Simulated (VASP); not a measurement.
# MgO (P6_3/mmc) in VASP: single point with r2SCAN+rVV10

Aim: the single point of MgO with r2SCAN+rVV10.

Everything below comes from runs of VASP 6.6.1. Logs are shortened: lines on timing, memory, paths and dates and some standing lists are left out, and cuts for length are marked.

### Step 1. The cell of the first run

It takes space group P6_3/mmc (No. 194, hexagonal). The conventional cell has a = 2.916 Å, b = 2.916 Å, c = 5.082 Å, α = 90.00°, β = 90.00°, γ = 120.00°. Mg (site symmetry -3m) has 6 O at 2.11 Å and 2 Mg at 2.54 Å within 2.8 Å. O (site symmetry -6m2) has 6 Mg at 2.11 Å within 2.8 Å.

### Step 2. Single point, r2SCAN+rVV10

File POSCAR:

```
MgO
1.0
    2.9164056962      0.0000000000      0.0000000000
   -1.4582028481      2.5256814206      0.0000000000
    0.0000000000      0.0000000000      5.0823855351
Mg O
2 2
Direct
    0.0000000000      0.0000000000      0.0000000000
    0.0000000000      0.0000000000      0.5000000000
    0.3333333333      0.6666666667      0.2500000000
    0.6666666667      0.3333333333      0.7500000000
```

File INCAR.step1:

```
  PREC = Accurate
  ENCUT = 920
  ISMEAR = -1
  SIGMA = 0.03
  LREAL = F
  LASPH = T
  NELM = 120
  NBANDS = 24
  GGA = PE
  ALGO = Normal
  EDIFF = 1E-5
  LWAVE = T
  LCHARG = F
  GGA_COMPAT = F
```

File INCAR.step2:

```
  PREC = Accurate
  ENCUT = 920
  EDIFF = 1E-6
  ISMEAR = -1
  SIGMA = 0.03
  LREAL = F
  LASPH = T
  NELM = 120
  ALGO = Normal
  ISIF = 2
  LWAVE = F
  LCHARG = T
  METAGGA = R2SCAN
  LMIXTAU = T
  LUSE_VDW = T
  IVDW_NL = 2
  BPARAM = 11.95
  CPARAM = 0.0093
  LELF = T
  LVHAR = T
  NBANDS = 24
  ISTART = 1
  GGA_COMPAT = F
```

File KPOINTS:

```
regular mesh
0
Gamma
  12 12 6
```

Potentials or basis: VASP PAW PBE potentials, release 64 (Mg_sv, O).

The run is started by

```console
$ cat potpaw_PBE.64/Mg_sv/POTCAR potpaw_PBE.64/O/POTCAR > POTCAR
$ cp INCAR.step1 INCAR
$ mpirun -np 1 vasp_std > vasp.out
$ cp INCAR.step2 INCAR
$ mpirun -np 1 vasp_std > vasp.out
```

OUTCAR:

```text
PREC = Accurate
   ENCUT = 920
   EDIFF = 1E-6
   ISMEAR = -1
   LREAL = F
   LASPH = T
   NELM = 120
   ISIF = 2
   METAGGA = R2SCAN
   IVDW_NL = 2
   BPARAM = 11.95
   ISTART = 1

 ion  position               nearest neighbor table
   1  0.000  0.000  0.000-   3 2.11   4 2.11   3 2.11   4 2.11   4 2.11   3 2.11
   2  0.000  0.000  0.500-   3 2.11   4 2.11   3 2.11   4 2.11   4 2.11   3 2.11
   3  0.333  0.667  0.250-   1 2.11   2 2.11   1 2.11   2 2.11   1 2.11   2 2.11
   4  0.667  0.333  0.750-   1 2.11   2 2.11   1 2.11   2 2.11   1 2.11   2 2.11

  LATTYP: Found a hexagonal cell.
 ALAT       =     2.9164056962
 C/A-ratio  =     1.7426881115

  Lattice vectors:

 A1 = (   2.9164056962,   0.0000000000,   0.0000000000)
 A2 = (  -1.4582028481,   2.5256814206,   0.0000000000)
 A3 = (   0.0000000000,   0.0000000000,   5.0823855351)

Analysis of symmetry for initial positions (statically):
=====================================================================
 Subroutine PRICEL returns:
 Original cell was already a primitive cell.

 Routine SETGRP: Setting up the symmetry group for a
 hexagonal supercell.

 Subroutine GETGRP returns: Found 24 space group operations
 (whereof 12 operations were pure point group operations)
 out of a pool of 24 trial point group operations.

The static configuration has the point symmetry D_3d.
 The point group associated with its full space group is D_6h.

Analysis of symmetry for dynamics (positions and initial velocities):
=====================================================================
 Subroutine PRICEL returns:
 Original cell was already a primitive cell.

 Routine SETGRP: Setting up the symmetry group for a
 hexagonal supercell.

 Subroutine GETGRP returns: Found 24 space group operations
 (whereof 12 operations were pure point group operations)
 out of a pool of 24 trial point group operations.

The dynamic configuration has the point symmetry D_3d.
 The point group associated with its full space group is D_6h.

 Subroutine INISYM returns: Found 24 space group operations
 (whereof 12 operations are pure point group operations),
 and found     1 'primitive' translations

----------------------------------------------------------------------------------------

                                     Primitive cell

  volume of cell :      37.4364

  direct lattice vectors                    reciprocal lattice vectors
     2.916405696  0.000000000  0.000000000     0.342887823  0.197966377  0.000000000
    -1.458202848  2.525681421  0.000000000     0.000000000  0.395932754  0.000000000
     0.000000000  0.000000000  5.082385535     0.000000000  0.000000000  0.196757997

  length of vectors
     2.916405696  2.916405696  5.082385535     0.395932754  0.395932754  0.196757997

  position of ions in fractional coordinates (direct lattice)
     0.000000000  0.000000000  0.000000000
     0.000000000  0.000000000  0.500000000
     0.333333333  0.666666667  0.250000000
     0.666666667  0.333333333  0.750000000

  ion indices of the primitive-cell ions
   primitive index   ion index
                 1           1
                 2           2
                 3           3
                 4           4

----------------------------------------------------------------------------------------

 KPOINTS: regular mesh

Automatic generation of k-mesh.
 Grid dimensions read from file:
 generate k-points for:   12   12    6

 Generating k-lattice:

  Cartesian coordinates                     Fractional coordinates (reciprocal lattice)
     0.028573985  0.016497198  0.000000000     0.083333333  0.000000000  0.000000000
     0.000000000  0.032994396  0.000000000     0.000000000  0.083333333  0.000000000
     0.000000000  0.000000000  0.032793000     0.000000000  0.000000000  0.166666667

  Length of vectors
     0.032994396  0.032994396  0.032793000

  Shift w.r.t. Gamma in fractional coordinates (k-lattice)
     0.000000000  0.000000000  0.000000000

 Subroutine IBZKPT returns following result:
 ===========================================

 Found     76 irreducible k-points:

 Following reciprocal coordinates:
            Coordinates               Weight
  0.000000  0.000000  0.000000      1.000000
  0.083333 -0.000000  0.000000      6.000000
  0.166667 -0.000000  0.000000      6.000000
  0.250000 -0.000000  0.000000      6.000000
  0.333333 -0.000000  0.000000      6.000000
  0.416667 -0.000000  0.000000      6.000000
[... 16 lines left out ...]
  0.250000 -0.000000  0.166667     12.000000
  0.333333 -0.000000  0.166667     12.000000
 [... further k-points ...]
   k-points           NKPTS =     76   k-points in BZ     NKDIM =     76   number of bands    NBANDS=     24
   number of dos      NEDOS =    301   number of ions     NIONS =      4
   total plane-waves  NPLWV =  45000
   dimension x,y,z NGX =    30 NGY =   30 NGZ =   50
   dimension x,y,z NGXF=    60 NGYF=   60 NGZF=  100
   ions per type =               2   2
   NGX,Y,Z   is equivalent  to a cutoff of  17.10, 17.10, 16.36 a.u.
   NGXF,Y,Z  is equivalent  to a cutoff of  34.20, 34.20, 32.71 a.u.
 SYSTEM =  unknown system
   PREC   = accura    normal or accurate (medium, high low for compatibility)
   ISTART =      1    job   : 0-new  1-cont  2-samecut
   ICHARG =      0    charge: 1-file 2-atom 10-const
   ISPIN  =      1    spin polarized calculation?
   LNONCOLLINEAR =      F non collinear calculations
   LSORBIT =      F    spin-orbit coupling
   LASPH  =      T    aspherical Exc in radial PAW
   ENCUT  =  920.0 eV  67.62 Ry    8.22 a.u.   7.21  7.21 12.57*2*pi/ulx,y,z
   NELM   =    120;   NELMIN=  2; NELMDL=  0     # of ELM steps
   EDIFF  = 0.1E-05   stopping-criterion for ELM
   LREAL  =      F    real-space projection
   EDIFFG = 0.1E-04   stopping-criterion for IOM
   NSW    =      0    number of steps for IOM
   IBRION =     -1    ionic relax: 0-MD 1-quasi-New 2-CG
   NFREE  =      0    steps in history (QN), initial steepest desc. (CG)
   ISIF   =      2    stress and relaxation
   ISYM   =      2    0-nonsym 1-usesym 2-fastsym
   POTIM  = 0.5000    time-step for ionic-motion
   TEBEG  =    0.0;   TEEND  =   0.0 temperature during run
   PSTRESS=    0.0 pullay stress
   NELECT =      32.0000    total number of electrons
   NUPDOWN=      -1.0000    fix difference up-down
   EMIN   =  10.00;   EMAX   =-10.00  energy-range for DOS
   EFERMI =   0.00;   METHOD = LEGACY
   ISMEAR =    -1;   SIGMA  =   0.03  broadening in eV -4-tet -1-fermi 0-gaus
   EFERMI_NEDOS =   21; number of points for ismear=-14 and -15
   IALGO  =     38    algorithm
   IMIX   =      4    mixing-type and parameters
     AMIX     =   0.40;   BMIX     =  1.00
     AMIX_MAG =   1.60;   BMIX_MAG =  1.00
  volume/ion in A,a.u.               =       9.36        63.16
  Fermi-wavevector in a.u.,A,eV,Ry     =   1.553675  2.936020 32.843176  2.413905
  Thomas-Fermi vector in A             =   2.657871
   LORBIT       =      0    0 simple, 1 ext, 2 COOP (PROOUT), +10 PAW based schemes
   METAGGA = R2SCAN    functional components
   LHFCALC =     F    Hartree Fock is set to
   AEXX    =    0.0000 exact exchange contribution
   IVDW_NL    =     2    kernel type
   BPARAM     =11.9500
   IVDW    =     0    specifies the selected vdW correction
   LEPSILON=     F    determine dielectric tensor
   LRPA    =     F    only Hartree local field effects (RPA)
 non-spin polarized calculation
  energy-cutoff  :      920.00
  volume of cell :       37.44
 maximum number of plane-waves:      2394
 NGX is ok and might be reduce to    30

 number of electron      32.0000022 magnetization

 Free energy of the ion-electron system (eV)
  ---------------------------------------------------
  ext. energy  EPLUGINS =         0.00000000
  ---------------------------------------------------
  free energy    TOTEN  =       -30.71949397 eV

  energy without entropy =      -30.71949397  energy(sigma->0) =      -30.71949397

 E-fermi :   3.4786     XC(G=0): -12.0612

 val. band max:        2.6597495040   @ k =   0.0000   0.0000   0.0000
 cond. band min:       8.0316042039   @ k =   0.0000   0.0000   0.0000
 fundamental gap:      5.3718547000
 Fermi energy:         3.4786014226

 k-point     1 :       0.0000    0.0000    0.0000
  band No.  band energies     occupation
      1     -72.6423      2.00000
      2     -72.6225      2.00000
      3     -37.8799      2.00000
      4     -37.7262      2.00000
      5     -37.7262      2.00000
      6     -37.7070      2.00000
[... 16 lines left out ...]
     23      21.2051      0.00000
     24      21.2051      0.00000

 k-point     2 :       0.0833   -0.0000    0.0000
  band No.  band energies     occupation
      1     -72.6418      2.00000
      2     -72.6221      2.00000
      3     -37.8784      2.00000
      4     -37.7317      2.00000
      5     -37.7274      2.00000
      6     -37.7116      2.00000
[... 16 lines left out ...]
     23      20.9923      0.00000
     24      21.1350      0.00000

 k-point     3 :       0.1667   -0.0000    0.0000
  band No.  band energies     occupation
      1     -72.6405      2.00000
      2     -72.6208      2.00000
      3     -37.8742      2.00000
      4     -37.7466      2.00000
      5     -37.7307      2.00000
      6     -37.7240      2.00000
[... 16 lines left out ...]
     23      21.2763      0.00000
     24      21.4526      0.00000

 k-point     4 :       0.2500   -0.0000    0.0000
  band No.  band energies     occupation
      1     -72.6386      2.00000
      2     -72.6192      2.00000
      3     -37.8685      2.00000
      4     -37.7669      2.00000
      5     -37.7410      2.00000
      6     -37.7352      2.00000
[... 16 lines left out ...]
     23      20.8860      0.00000
     24      21.9477      0.00000

 k-point     5 :       0.3333   -0.0000    0.0000
  band No.  band energies     occupation
      1     -72.6368      2.00000
      2     -72.6175      2.00000
      3     -37.8628      2.00000
      4     -37.7871      2.00000
      5     -37.7579      2.00000
      6     -37.7396      2.00000
[... 16 lines left out ...]
     23      20.4433      0.00000
     24      22.7447      0.00000

 k-point     6 :       0.4167   -0.0000    0.0000
  band No.  band energies     occupation
      1     -72.6355      2.00000
      2     -72.6163      2.00000
      3     -37.8587      2.00000
      4     -37.8018      2.00000
      5     -37.7702      2.00000
      6     -37.7429      2.00000
[... 16 lines left out ...]
     23      20.1677      0.00000
     24      23.1438      0.00000
[... 379 lines left out ...]
 k-point    21 :       0.0833   -0.0000    0.1667
  band No.  band energies     occupation
      1     -72.6404      2.00000
      2     -72.6234      2.00000
      3     -37.8659      2.00000
      4     -37.7304      2.00000
      5     -37.7261      2.00000
      6     -37.7129      2.00000
[... 16 lines left out ...]
     23      20.9003      0.00000
     24      21.0311      0.00000

 k-point    22 :       0.1667   -0.0000    0.1667
  band No.  band energies     occupation
      1     -72.6392      2.00000
      2     -72.6222      2.00000
      3     -37.8619      2.00000
      4     -37.7452      2.00000
      5     -37.7293      2.00000
      6     -37.7255      2.00000
[... 16 lines left out ...]
     23      21.1840      0.00000
     24      21.4201      0.00000

 k-point    23 :       0.2500   -0.0000    0.1667
  band No.  band energies     occupation
      1     -72.6373      2.00000
      2     -72.6205      2.00000
      3     -37.8565      2.00000
      4     -37.7653      2.00000
      5     -37.7427      2.00000
      6     -37.7338      2.00000
[... 16 lines left out ...]
     23      20.9410      0.00000
     24      22.0362      0.00000

 k-point    24 :       0.3333   -0.0000    0.1667
  band No.  band energies     occupation
      1     -72.6355      2.00000
      2     -72.6188      2.00000
      3     -37.8510      2.00000
      4     -37.7852      2.00000
      5     -37.7598      2.00000
      6     -37.7382      2.00000
[... 16 lines left out ...]
     23      20.5945      0.00000
     24      22.5846      0.00000

 [... further k-points ...]

------------------------ aborting loop because EDIFF is reached ----------------------------------------

  FORCE on cell =-STRESS in cart. coord.  units (eV):
  Direction    XX          YY          ZZ          XY          YZ          ZX
  --------------------------------------------------------------------------------------
  -------------------------------------------------------------------------------------
  Total        0.0668158      0.0668158      0.1334189      0.0000000     -0.0000000      0.0000000
  in kB        2.8595370      2.8595370      5.7099700      0.0000000     -0.0000000      0.0000000
  external PRESSURE =       3.8096814 kB  Pullay stress =       0.0000000 kB

 VOLUME and BASIS-vectors are now :
 -----------------------------------------------------------------------------
  energy-cutoff  :      920.00
  volume of cell :       37.44
      direct lattice vectors                 reciprocal lattice vectors
     2.916405696  0.000000000  0.000000000     0.342887823  0.197966377  0.000000000
    -1.458202848  2.525681421  0.000000000     0.000000000  0.395932754  0.000000000
     0.000000000  0.000000000  5.082385535     0.000000000  0.000000000  0.196757997

 POSITION                                       TOTAL-FORCE (eV/Angst)
 -----------------------------------------------------------------------------------
      0.00000      0.00000      0.00000         0.000000      0.000000      0.000000
      0.00000      0.00000      2.54119         0.000000      0.000000      0.000000
     -0.00000      1.68379      1.27060         0.000000     -0.000000     -0.000000
      1.45820      0.84189      3.81179        -0.000000      0.000000     -0.000000
 -----------------------------------------------------------------------------------
    total drift:                               -0.000000      0.000000     -0.000000

  FREE ENERGIE OF THE ION-ELECTRON SYSTEM (eV)
  ---------------------------------------------------
  free  energy   TOTEN  =       -30.7194939656 eV

  energy  without entropy=      -30.7194939656  energy(sigma->0) =      -30.71949397
```

Run time: 12 min. Hardware: 1 thread of AMD EPYC 7R43 (Zen 3), shared host; peak memory 0.43 GiB.

Results:

* Free energy: -30.7195 eV
* Pressure: 0.4 GPa
* Band gap on the k mesh: 5.37 eV

Caveat: the PAW data sets were made with another functional, which shifts forces and pressure a little.
